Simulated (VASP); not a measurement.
# MoS2 in VASP: further runs

Runs on MoS2. Level: PBE. Tasks: G0W0 quasiparticle levels.

All numbers are computed with VASP 6.6.1; they aren't measurements. Logs are shortened: lines on timing, memory, paths and dates and some standing lists are left out, and cuts for length are marked.

### 1 The cell of the first run

The cell holds a slab with vacuum, 3 atoms: a = 3.160 Å, b = 3.160 Å, c = 13.000 Å, α = 90.00°, β = 90.00°, γ = 120.00°.

### 2 G0W0 quasiparticle levels, PBE

POSCAR reads:

```
MoS2
1.0
    3.1600000000      0.0000000000      0.0000000000
   -1.5800000000      2.7366402760      0.0000000000
    0.0000000000      0.0000000000     13.0000000000
Mo S
1 2
Direct
    0.3333333333      0.6666666667      0.5000000000
    0.6666666667      0.3333333333      0.6220000000
    0.6666666667      0.3333333333      0.3780000000
```

INCAR.step1 reads:

```
SYSTEM = MoS2
ALGO = Normal
EDIFF = 1E-8
ENCUT = 500
GGA = PE
ISMEAR = 0
LASPH = .True.
LCHARG = .False.
LREAL = .False.
LWAVE = .True.
NELM = 60
PREC = Accurate
SIGMA = 0.01
```

INCAR.step2 reads:

```
SYSTEM = MoS2
ALGO = Exact
EDIFF = 1E-8
ENCUT = 500
GGA = PE
ISMEAR = 0
ISTART = 1
LASPH = .True.
LCHARG = .False.
LOPTICS = .True.
LREAL = .False.
LWAVE = .True.
NBANDS = 2167
NELM = 1
PREC = Accurate
SIGMA = 0.01
```

INCAR.step3 reads:

```
SYSTEM = MoS2
ALGO = EVGW0
EDIFF = 1E-8
ENCUT = 500
ENCUTGW = 200
GGA = PE
ISMEAR = 0
ISTART = 1
LASPH = .True.
LCHARG = .False.
LREAL = .False.
LWAVE = .False.
NBANDS = 2167
NBANDSGW = 21
NELMGW = 1
NOMEGA = 96
OMEGAMAX = 20
PREC = Accurate
PRECFOCK = Fast
SIGMA = 0.01
```

KPOINTS reads:

```
k-points
0
Gamma
  3 3 1
  0 0 0
```

Potentials or basis: VASP PAW PBE potentials, release 64 (Mo_sv_GW, S_GW).

Started as:

```sh
$ cat potpaw_PBE.64/Mo_sv_GW/POTCAR potpaw_PBE.64/S_GW/POTCAR > POTCAR
$ cp INCAR.step1 INCAR
$ mpirun -np 1 vasp_std > vasp.out
$ cp INCAR.step2 INCAR
$ mpirun -np 1 vasp_std > vasp.out
$ cp INCAR.step3 INCAR
$ mpirun -np 1 vasp_std > vasp.out
```

OUTCAR:

```text
SYSTEM = MoS2
   EDIFF = 1E-8
   ENCUT = 500
   ENCUTGW = 200
   GGA = PE
   ISMEAR = 0
   ISTART = 1
   LASPH = .True.
   LREAL = .False.
   NELMGW = 1
   PREC = Accurate
   PRECFOCK = Fast

 ion  position               nearest neighbor table
   1  0.333  0.667  0.500-   2 2.42   3 2.42   2 2.42   3 2.42   2 2.42   3 2.42
   2  0.667  0.333  0.622-   1 2.42   1 2.42   1 2.42
   3  0.667  0.333  0.378-   1 2.42   1 2.42   1 2.42

  LATTYP: Found a hexagonal cell.
 ALAT       =     3.1600000000
 C/A-ratio  =     4.1139240506

  Lattice vectors:

 A1 = (   3.1600000000,   0.0000000000,   0.0000000000)
 A2 = (  -1.5800000000,   2.7366402760,   0.0000000000)
 A3 = (   0.0000000000,   0.0000000000,  13.0000000000)

Analysis of symmetry for initial positions (statically):
=====================================================================
 Subroutine PRICEL returns:
 Original cell was already a primitive cell.

 Routine SETGRP: Setting up the symmetry group for a
 hexagonal supercell.

 Subroutine GETGRP returns: Found 12 space group operations
 (whereof 12 operations were pure point group operations)
 out of a pool of 24 trial point group operations.

The static configuration has the point symmetry D_3h.

Analysis of symmetry for dynamics (positions and initial velocities):
=====================================================================
 Subroutine PRICEL returns:
 Original cell was already a primitive cell.

 Routine SETGRP: Setting up the symmetry group for a
 hexagonal supercell.

 Subroutine GETGRP returns: Found 12 space group operations
 (whereof 12 operations were pure point group operations)
 out of a pool of 24 trial point group operations.

The dynamic configuration has the point symmetry D_3h.

 Subroutine INISYM returns: Found 12 space group operations
 (whereof 12 operations are pure point group operations),
 and found     1 'primitive' translations

----------------------------------------------------------------------------------------

                                     Primitive cell

  volume of cell :     112.4212

  direct lattice vectors                    reciprocal lattice vectors
[... 30 lines left out ...]
     0.000000000  0.121803854  0.000000000     0.000000000  0.333333333  0.000000000
     0.000000000  0.000000000  0.076923077     0.000000000  0.000000000  1.000000000

  Length of vectors
     0.121803854  0.121803854  0.076923077

  Shift w.r.t. Gamma in fractional coordinates (k-lattice)
     0.000000000  0.000000000  0.000000000

 Subroutine IBZKPT returns following result:
 ===========================================

 Found      3 irreducible k-points:

 Following reciprocal coordinates:
            Coordinates               Weight
  0.000000  0.000000  0.000000      1.000000
  0.333333 -0.000000  0.000000      6.000000
  0.333333  0.333333  0.000000      2.000000
   k-points           NKPTS =      3   k-points in BZ     NKDIM =      9   number of bands    NBANDS=   2167
   number of dos      NEDOS =    301   number of ions     NIONS =      3
   total plane-waves  NPLWV =  55296
   dimension x,y,z NGX =    24 NGY =   24 NGZ =   96
   dimension x,y,z NGXF=    48 NGYF=   48 NGZF=  192
   ions per type =               1   2
   NGX,Y,Z   is equivalent  to a cutoff of  12.63, 12.63, 12.28 a.u.
   NGXF,Y,Z  is equivalent  to a cutoff of  25.25, 25.25, 24.55 a.u.
 SYSTEM =  MoS2
   PREC   = accura    normal or accurate (medium, high low for compatibility)
   ISTART =      1    job   : 0-new  1-cont  2-samecut
   ICHARG =      0    charge: 1-file 2-atom 10-const
   ISPIN  =      1    spin polarized calculation?
   LNONCOLLINEAR =      F non collinear calculations
   LSORBIT =      F    spin-orbit coupling
   LASPH  =      T    aspherical Exc in radial PAW
   ENCUT  =  500.0 eV  36.75 Ry    6.06 a.u.   5.76  5.76 23.70*2*pi/ulx,y,z
   NELM   =     60;   NELMIN=  2; NELMDL=  0     # of ELM steps
   EDIFF  = 0.1E-07   stopping-criterion for ELM
   LREAL  =      F    real-space projection
   EDIFFG = 0.1E-06   stopping-criterion for IOM
   NSW    =      0    number of steps for IOM
   IBRION =     -1    ionic relax: 0-MD 1-quasi-New 2-CG
   NFREE  =      0    steps in history (QN), initial steepest desc. (CG)
   ISIF   =      0    stress and relaxation
   ISYM   =      3    0-nonsym 1-usesym 2-fastsym
   POTIM  = 0.5000    time-step for ionic-motion
   TEBEG  =    0.0;   TEEND  =   0.0 temperature during run
   PSTRESS=    0.0 pullay stress
   NELECT =      26.0000    total number of electrons
   NUPDOWN=      -1.0000    fix difference up-down
   EMIN   =  10.00;   EMAX   =-10.00  energy-range for DOS
   EFERMI =   0.00;   METHOD = LEGACY
   ISMEAR =     0;   SIGMA  =   0.01  broadening in eV -4-tet -1-fermi 0-gaus
   EFERMI_NEDOS =   21; number of points for ismear=-14 and -15
   IALGO  =     38    algorithm
   IMIX   =      4    mixing-type and parameters
     AMIX     =   0.40;   BMIX     =  1.00
     AMIX_MAG =   1.60;   BMIX_MAG =  1.00
  volume/ion in A,a.u.               =      37.47       252.89
  Fermi-wavevector in a.u.,A,eV,Ry     =   1.004885  1.898958 13.739092  1.009795
  Thomas-Fermi vector in A             =   2.137530
   LORBIT       =      0    0 simple, 1 ext, 2 COOP (PROOUT), +10 PAW based schemes
   GGA     = PE    functional components
   LHFCALC =     T    Hartree Fock is set to
   PRECFOCK=fast      Normal, Fast or Accurate (Low or Medium for compatibility)
   ENCUT4O =  -1.0   cutoff for four orbital integrals eV
   NKREDX  =     1    reduce k-point grid by
   NKREDY  =     1    reduce k-point grid by
   NKREDZ  =     1    reduce k-point grid by
   AEXX    =    1.0000 exact exchange contribution
   HFSCREEN=    0.0000 screening length (either q_TF or 0.3 A-1)
   HFSCREENC=   0.0000 screening length for correlation (either q_TF or 0.3 A-1)
   ENCUTFOCK=  -1.0 apply spherical cutoff to Coloumb kernel
   IVDW    =     0    specifies the selected vdW correction
   LEPSILON=     F    determine dielectric tensor
   LRPA    =     F    only Hartree local field effects (RPA)
   LRPAFORCE           =     F    calculate RPA forces
   ENCUTGW             = 200.0    cutoff for response function in eV
   ENCUTGWSOFT         = 160.0    soft cutoff for Coulomb kernel in GW response function in eV
   ENCUTLF             =  -1.0    cutoff for local field effects
   NELMGW              =     1    number of iterations in solving QP/BSE equation
   NELMHF              =     1    number of iterations in the inner HF iteration
   NKREDLFX            =     1    NKREDLFY  =   1   NKREDLFZ  =   1
 non-spin polarized calculation
 Gauss-broadening in eV      SIGMA  =   0.01
  energy-cutoff  :      500.00
  volume of cell :      112.42
 maximum number of plane-waves:      2864
 NGX is ok and might be reduce to    24
  NGX = 14; NGY = 14; NGZ = 60
   NGX = 11   NGY = 11   NGZ = 47
 maximum number of plane-waves:       749
 NGX is ok and might be reduce to    14

 QP shifts <psi_nk| G(iteration)W_0 |psi_nk>: iteration 1
 for sc-GW calculations column KS-energies equals QP-energies in previous step
 and V_xc(KS)=  KS-energies - (<T + V_ion + V_H > + <T+V_H+V_ion>^1  + <V_x>^1)

 k-point   1 :       0.0000    0.0000    0.0000
  band No.  KS-energies  QP-energies   sigma(KS)   V_xc(KS)     V^pw_x(r,r')   Z            occupation Imag(sigma)

      1     -60.6190     -60.8672     -23.8499     -23.4099     -39.1956       0.5642       2.0000       1.4255
      2     -34.8255     -35.1991     -22.8461     -22.2626     -32.5961       0.6402       2.0000       1.0291
      3     -34.5046     -34.8540     -23.1039     -22.5317     -32.6866       0.6105       2.0000       0.6665
      4     -34.5046     -34.8540     -23.1039     -22.5317     -32.6866       0.6105       2.0000       0.6665
      5     -13.9644     -14.4308     -14.2017     -13.4916     -21.6792       0.6569       2.0000       1.0939
      6     -12.7396     -13.2785     -14.6080     -13.7553     -21.4748       0.6320       2.0000       1.0076
[... 63 lines left out ...]
     20       9.7126       9.6436      -8.1695      -8.0802      -3.4220       0.7736       0.0000      -0.1373
     21      10.5677      10.5707      -9.5586      -9.5624      -4.4770       0.7720       0.0000      -0.2844
```

OUTCAR.step1:

```text
SYSTEM = MoS2
   EDIFF = 1E-8
   ENCUT = 500
   GGA = PE
   ISMEAR = 0
   LASPH = .True.
   LREAL = .False.
   NELM = 60
[... 260 lines left out ...]
     -0.00000      1.82443      6.50000         0.000000      0.000000     -0.000000
      1.58000      0.91221      8.08600        -0.000000      0.000000     -0.422983
      1.58000      0.91221      4.91400        -0.000000      0.000000      0.422983
 -----------------------------------------------------------------------------------
    total drift:                                0.000000     -0.000000     -0.000000

  FREE ENERGIE OF THE ION-ELECTRON SYSTEM (eV)
  ---------------------------------------------------
  free  energy   TOTEN  =       -22.6227585035 eV

  energy  without entropy=      -22.6227585035  energy(sigma->0) =      -22.62275850
```

Wall time 17 min (1 thread of AMD EPYC 9R45 (Zen 5), shared host); peak memory 2.7 GiB.

What came out:

```yaml
Quasiparticle_gap: 2.45 eV
Least_direct_quasiparticle_gap: 2.45 eV
Band_gap_of_the_starting_levels_on_the_mesh: 1.75 eV
Least_direct_gap_of_the_starting_levels_on_the_mesh: 1.75 eV
```

Caveat: the k points lie up to 0.77 Å⁻¹ apart; bands, screening cutoff and mesh are small and nothing is extrapolated, so the quasiparticle values aren't converged; there is no dipole correction, which matters where the two faces differ.

### 3 G0W0 quasiparticle levels, PBE

POSCAR is that of step 2.

INCAR.step1 reads:

```
SYSTEM = MoS2
  PREC = Accurate
  ENCUT = 500
  EDIFF = 1E-8
  ISMEAR = 0
  SIGMA = 0.01
  LREAL = .False.
  LASPH = .True.
  NELM = 60
  ALGO = Normal
  LWAVE = .True.
  LCHARG = .False.
  GGA = PE
```

INCAR.step2 reads:

```
SYSTEM = MoS2
  PREC = Accurate
  ENCUT = 500
  EDIFF = 1E-8
  ISMEAR = 0
  SIGMA = 0.01
  LREAL = .False.
  LASPH = .True.
  NELM = 1
  ALGO = Exact
  LWAVE = .True.
  LCHARG = .False.
  GGA = PE
  NBANDS = 378
  LOPTICS = .True.
  ISTART = 1
```

INCAR.step3 reads:

```
SYSTEM = MoS2
  PREC = Accurate
  ENCUT = 500
  EDIFF = 1E-8
  ISMEAR = 0
  SIGMA = 0.01
  LREAL = .False.
  LASPH = .True.
  ALGO = EVGW0
  LWAVE = .False.
  LCHARG = .False.
  GGA = PE
  NELMGW = 1
  NBANDS = 378
  ENCUTGW = 86.7
  NOMEGA = 96
  PRECFOCK = Fast
  ISTART = 1
  NBANDSGW = 21
  OMEGAMAX = 20
```

KPOINTS reads:

```
Automatic mesh
0
Gamma
  9 9 1
  0 0 0
```

Potentials or basis: VASP PAW PBE potentials, release 64 (Mo_sv_GW, S_GW).

Started as:

```sh
$ cat potpaw_PBE.64/Mo_sv_GW/POTCAR potpaw_PBE.64/S_GW/POTCAR > POTCAR
$ cp INCAR.step1 INCAR
$ mpirun -np 1 vasp_std > vasp.out
$ cp INCAR.step2 INCAR
$ mpirun -np 1 vasp_std > vasp.out
$ cp INCAR.step3 INCAR
$ mpirun -np 1 vasp_std > vasp.out
```

OUTCAR:

```text
SYSTEM = MoS2
   PREC = Accurate
   ENCUT = 500
   EDIFF = 1E-8
   ISMEAR = 0
   LREAL = .False.
   LASPH = .True.
   GGA = PE
   NELMGW = 1
   ENCUTGW = 86.7
   PRECFOCK = Fast
   ISTART = 1

 ion  position               nearest neighbor table
   1  0.333  0.667  0.500-   2 2.42   3 2.42   2 2.42   3 2.42   2 2.42   3 2.42
   2  0.667  0.333  0.622-   1 2.42   1 2.42   1 2.42
   3  0.667  0.333  0.378-   1 2.42   1 2.42   1 2.42

  LATTYP: Found a hexagonal cell.
 ALAT       =     3.1600000000
 C/A-ratio  =     4.1139240506

  Lattice vectors:

 A1 = (   3.1600000000,   0.0000000000,   0.0000000000)
 A2 = (  -1.5800000000,   2.7366402760,   0.0000000000)
 A3 = (   0.0000000000,   0.0000000000,  13.0000000000)

Analysis of symmetry for initial positions (statically):
=====================================================================
 Subroutine PRICEL returns:
 Original cell was already a primitive cell.

 Routine SETGRP: Setting up the symmetry group for a
 hexagonal supercell.

 Subroutine GETGRP returns: Found 12 space group operations
 (whereof 12 operations were pure point group operations)
 out of a pool of 24 trial point group operations.

The static configuration has the point symmetry D_3h.

Analysis of symmetry for dynamics (positions and initial velocities):
=====================================================================
 Subroutine PRICEL returns:
 Original cell was already a primitive cell.

 Routine SETGRP: Setting up the symmetry group for a
 hexagonal supercell.

 Subroutine GETGRP returns: Found 12 space group operations
 (whereof 12 operations were pure point group operations)
 out of a pool of 24 trial point group operations.
[... 76 lines left out ...]
   dimension x,y,z NGXF=    48 NGYF=   48 NGZF=  192
   ions per type =               1   2
   NGX,Y,Z   is equivalent  to a cutoff of  12.63, 12.63, 12.28 a.u.
   NGXF,Y,Z  is equivalent  to a cutoff of  25.25, 25.25, 24.55 a.u.
 SYSTEM =  MoS2
   PREC   = accura    normal or accurate (medium, high low for compatibility)
   ISTART =      1    job   : 0-new  1-cont  2-samecut
   ICHARG =      0    charge: 1-file 2-atom 10-const
   ISPIN  =      1    spin polarized calculation?
   LNONCOLLINEAR =      F non collinear calculations
   LSORBIT =      F    spin-orbit coupling
   LASPH  =      T    aspherical Exc in radial PAW
   ENCUT  =  500.0 eV  36.75 Ry    6.06 a.u.   5.76  5.76 23.70*2*pi/ulx,y,z
   NELM   =     60;   NELMIN=  2; NELMDL=  0     # of ELM steps
   EDIFF  = 0.1E-07   stopping-criterion for ELM
   LREAL  =      F    real-space projection
   EDIFFG = 0.1E-06   stopping-criterion for IOM
   NSW    =      0    number of steps for IOM
   IBRION =     -1    ionic relax: 0-MD 1-quasi-New 2-CG
   NFREE  =      0    steps in history (QN), initial steepest desc. (CG)
   ISIF   =      0    stress and relaxation
   ISYM   =      3    0-nonsym 1-usesym 2-fastsym
   POTIM  = 0.5000    time-step for ionic-motion
   TEBEG  =    0.0;   TEEND  =   0.0 temperature during run
   PSTRESS=    0.0 pullay stress
   NELECT =      26.0000    total number of electrons
   NUPDOWN=      -1.0000    fix difference up-down
   EMIN   =  10.00;   EMAX   =-10.00  energy-range for DOS
   EFERMI =   0.00;   METHOD = LEGACY
   ISMEAR =     0;   SIGMA  =   0.01  broadening in eV -4-tet -1-fermi 0-gaus
   EFERMI_NEDOS =   21; number of points for ismear=-14 and -15
   IALGO  =     38    algorithm
   IMIX   =      4    mixing-type and parameters
     AMIX     =   0.40;   BMIX     =  1.00
     AMIX_MAG =   1.60;   BMIX_MAG =  1.00
  volume/ion in A,a.u.               =      37.47       252.89
  Fermi-wavevector in a.u.,A,eV,Ry     =   1.004885  1.898958 13.739092  1.009795
  Thomas-Fermi vector in A             =   2.137530
   LORBIT       =      0    0 simple, 1 ext, 2 COOP (PROOUT), +10 PAW based schemes
   GGA     = PE    functional components
   LHFCALC =     T    Hartree Fock is set to
   PRECFOCK=fast      Normal, Fast or Accurate (Low or Medium for compatibility)
   ENCUT4O =  -1.0   cutoff for four orbital integrals eV
   NKREDX  =     1    reduce k-point grid by
   NKREDY  =     1    reduce k-point grid by
   NKREDZ  =     1    reduce k-point grid by
   AEXX    =    1.0000 exact exchange contribution
   HFSCREEN=    0.0000 screening length (either q_TF or 0.3 A-1)
   HFSCREENC=   0.0000 screening length for correlation (either q_TF or 0.3 A-1)
   ENCUTFOCK=  -1.0 apply spherical cutoff to Coloumb kernel
   IVDW    =     0    specifies the selected vdW correction
   LEPSILON=     F    determine dielectric tensor
   LRPA    =     F    only Hartree local field effects (RPA)
   LRPAFORCE           =     F    calculate RPA forces
   ENCUTGW             =  86.7    cutoff for response function in eV
   ENCUTGWSOFT         =  69.4    soft cutoff for Coulomb kernel in GW response function in eV
   ENCUTLF             =  -1.0    cutoff for local field effects
   NELMGW              =     1    number of iterations in solving QP/BSE equation
   NELMHF              =     1    number of iterations in the inner HF iteration
   NKREDLFX            =     1    NKREDLFY  =   1   NKREDLFZ  =   1
 non-spin polarized calculation
 Gauss-broadening in eV      SIGMA  =   0.01
  energy-cutoff  :      500.00
  volume of cell :      112.42
 maximum number of plane-waves:      2871
 NGX is ok and might be reduce to    24
  NGX = 14; NGY = 14; NGZ = 60
   NGX = 11   NGY = 11   NGZ = 47
 maximum number of plane-waves:       217
 NGX is ok and might be reduce to    10

 QP shifts <psi_nk| G(iteration)W_0 |psi_nk>: iteration 1
 for sc-GW calculations column KS-energies equals QP-energies in previous step
 and V_xc(KS)=  KS-energies - (<T + V_ion + V_H > + <T+V_H+V_ion>^1  + <V_x>^1)

 k-point   1 :       0.0000    0.0000    0.0000
  band No.  KS-energies  QP-energies   sigma(KS)   V_xc(KS)     V^pw_x(r,r')   Z            occupation Imag(sigma)

      1     -60.7197     -61.5492     -24.8443     -23.4064     -39.1918       0.5769       2.0000       1.3723
      2     -34.8636     -35.2632     -22.9297     -22.2787     -32.6536       0.6137       2.0000       0.9503
      3     -34.6265     -34.9977     -23.1239     -22.5196     -32.6233       0.6142       2.0000       0.6328
      4     -34.6265     -34.9977     -23.1239     -22.5196     -32.6233       0.6142       2.0000       0.6328
      5     -13.9450     -14.0292     -13.6335     -13.4947     -21.6756       0.6068       2.0000       1.1142
      6     -12.7058     -12.9277     -14.1103     -13.7606     -21.4821       0.6343       2.0000       1.0222
[... 288 lines left out ...]
     20       9.7359       9.9247      -7.8162      -8.0615      -3.4258       0.7693       0.0000      -0.1868
     21      10.5552      10.8718      -9.1777      -9.5891      -4.4722       0.7697       0.0000      -0.3367
```

OUTCAR.step2:

```text
SYSTEM = MoS2
   PREC = Accurate
   ENCUT = 500
   EDIFF = 1E-8
[... 883 lines left out ...]
  --------------------------------------------------------------------------------------------------------------
     0.00000     8.01880     8.01880     4.67856    -0.00000     0.00000     0.00000
     2.24636    14.40879    14.40879     5.42184    -0.00000     0.00000     0.00000
     4.49271    -1.19852    -1.19852     8.19343    -0.00000     0.00000     0.00000
     6.73907    -1.30783    -1.30783     0.36339    -0.00000     0.00000     0.00000
     8.98542     0.63461     0.63461     0.30822    -0.00000     0.00000     0.00000
    11.23178    -0.13996    -0.13996     0.16538    -0.00000    -0.00000    -0.00000
[... 92 lines left out ...]
   220.14285     0.99377     0.99377     0.99376    -0.00000    -0.00000    -0.00000
   222.38920     0.99390     0.99390     0.99389    -0.00000    -0.00000    -0.00000
```

Wall time 70 min (1 thread of AMD EPYC 9R14 (Zen 4), shared host); peak memory 2.4 GiB.

Results:

| Quantity | Value |
| --- | --- |
| Quasiparticle gap | 2.44 eV |
| Least direct quasiparticle gap | 2.44 eV |
| Band gap of the starting levels on the mesh | 1.79 eV |
| Least direct gap of the starting levels on the mesh | 1.79 eV |

Caveat: bands, screening cutoff and mesh are small and nothing is extrapolated, so the quasiparticle values aren't converged; there is no dipole correction, which matters where the two faces differ.
